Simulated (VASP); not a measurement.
## NiGe2O3: relaxation of cell and atoms with PBE

The system is NiGe2O3.

```
Ni Ge O
1.0
     3.66648    0.00000    0.00000
    -1.83324    3.17526    0.00000
     0.00000    0.00000    7.20210
Ni Ge O
1 2 3
Direct
  0.66667 0.33333 0.00000
  0.33333 0.66667 0.24782
  0.33333 0.66667 0.75218
  0.66667 0.33333 0.50000
  0.00000 0.00000 0.00000
  0.00000 0.00000 0.50000
```

The cell was generated, and may not be a known phase.

| Property | Result |
| --- | --- |
| Program | VASP 6.6.1 |
| Task | relaxation of cell and atoms |
| Functional | PBE |
| Potentials or basis | VASP PAW PBE potentials, release 64 (Ni, Ge_d, O) |
| Cutoff | 600 eV |
| k mesh | 4 × 4 × 2 |
| Occupations | gaussian, width 0.15 eV |
| Spin | collinear spin, ferromagnetic start |
| Starting moments | [2.0, 0.0, 0.0, 0.0, 0.0, 0.0] μB |
| Dipole correction | no |
| Further INCAR settings | ALGO = Normal; EDIFF = 1e-07; IBRION = 2; EDIFFG = -0.08; NSW = 36; ISIF = 3 |

| Property | Result |
| --- | --- |
| Relaxed volume | 12.14 Å³/atom |
| Relaxed cell | a = 3.548 Å, b = 3.548 Å, c = 6.683 Å, α = 90.00°, β = 90.00°, γ = 120.00° |
| Space group after relaxing (to 0.1 Å) | P-6m2 (No. 187) |
| Energy gained by relaxing | 189.1 meV/atom |
| Ionic steps | 15 |
| Pressure after relaxing | 0.0 GPa |
| Largest force after relaxing | 0.015 eV/Å |
| Band gap on the k mesh | zero (filled and empty bands overlap) |
| Net moment | 0.00 μB per cell |
| Valence electrons inside the program's atomic spheres | Ni 9.06; Ge 12.01; O 4.82, 4.86 (each value once) |

Forces on the atoms (eV/Å):
```
Ni   0.000  0.000  0.000
Ge   0.000  0.000  0.015
Ge   0.000  0.000 -0.015
O    0.000  0.000  0.000
O    0.000  0.000  0.000
O    0.000  0.000  0.000
```

Stress tensor (GPa, compression positive):
```
 0.12  0.00  0.00
 0.00  0.12  0.00
 0.00  0.00 -0.12
```

Step by step:
```csv
step,energy change (eV),largest force (eV/Å),pressure (GPa),volume (Å³)
1,0.0000,0.9628,-12.87,83.85
2,-0.6886,0.9759,1.97,70.94
3,-0.6887,0.9761,2.23,70.79
4,-0.8668,0.8812,1.55,70.45
5,-0.9801,0.1058,1.15,69.41
6,-1.0002,0.6724,0.65,69.90
7,-1.0127,0.4790,0.64,69.74
8,-1.0130,0.4151,0.66,69.69
9,-1.0526,0.1755,0.57,70.29
10,-1.0787,0.4622,0.83,71.48
11,-1.1027,0.4150,0.44,72.11
12,-1.1246,0.3430,-0.38,73.61
13,-1.1247,0.3473,-0.31,73.51
14,-1.1322,0.1676,-0.17,73.20
15,-1.1344,0.0153,0.04,72.86
```

Final structure:
```
Ni Ge O
1.0
     3.54823    0.00000    0.00000
    -1.77412    3.07286    0.00000
     0.00000    0.00000    6.68278
Ni Ge O
1 2 3
Direct
  0.66667 0.33333 0.00000
  0.33333 0.66667 0.29630
  0.33333 0.66667 0.70370
  0.66667 0.33333 0.50000
  0.00000 0.00000 0.00000
  0.00000 0.00000 0.50000
```

Levels at points of the mesh, in eV from the Fermi level:
Spin up:
```
           k point  band 25  band 26  band 27  band 28  band 29  band 30  band 31  band 32
(0.00, 0.00, 0.00)    -1.00    -1.00    -0.64    -0.42     0.80     0.80     4.97     4.97
(0.50, 0.00, 0.00)    -0.80    -0.59    -0.58    -0.09     0.59     1.40     2.69     2.83
(0.00, 0.00, 0.50)    -0.94    -0.94    -0.67     0.79     0.79     1.31     3.30     4.62
(0.50, 0.00, 0.50)    -0.86    -0.82    -0.63    -0.08     0.59     1.30     2.56     2.90
```
Spin down:
```
           k point  band 26  band 27  band 28  band 29  band 30  band 31
(0.00, 0.00, 0.00)    -1.00    -0.64    -0.42     0.80     0.80     4.97
(0.50, 0.00, 0.00)    -0.60    -0.58    -0.09     0.59     1.40     2.69
(0.00, 0.00, 0.50)    -0.94    -0.68     0.79     0.79     1.31     3.30
(0.50, 0.00, 0.50)    -0.82    -0.63    -0.08     0.59     1.30     2.56
```

Run time: 16 min on 1 thread of Oxide Virtual Turin-like Processor (shared host), peak memory 0.26 GiB.

Caveat: the k points lie up to 0.51 Å⁻¹ apart in the final cell, too coarse for converged energies and pressures of a metal; the moments typed at the start vanished in this run; semilocal functionals often make such compounds metallic where correlation or magnetic order opens a gap, which also shifts bond lengths. With open d or f shells a metallic result of PBE can be an artefact of self-interaction; +U or a hybrid may open a gap.
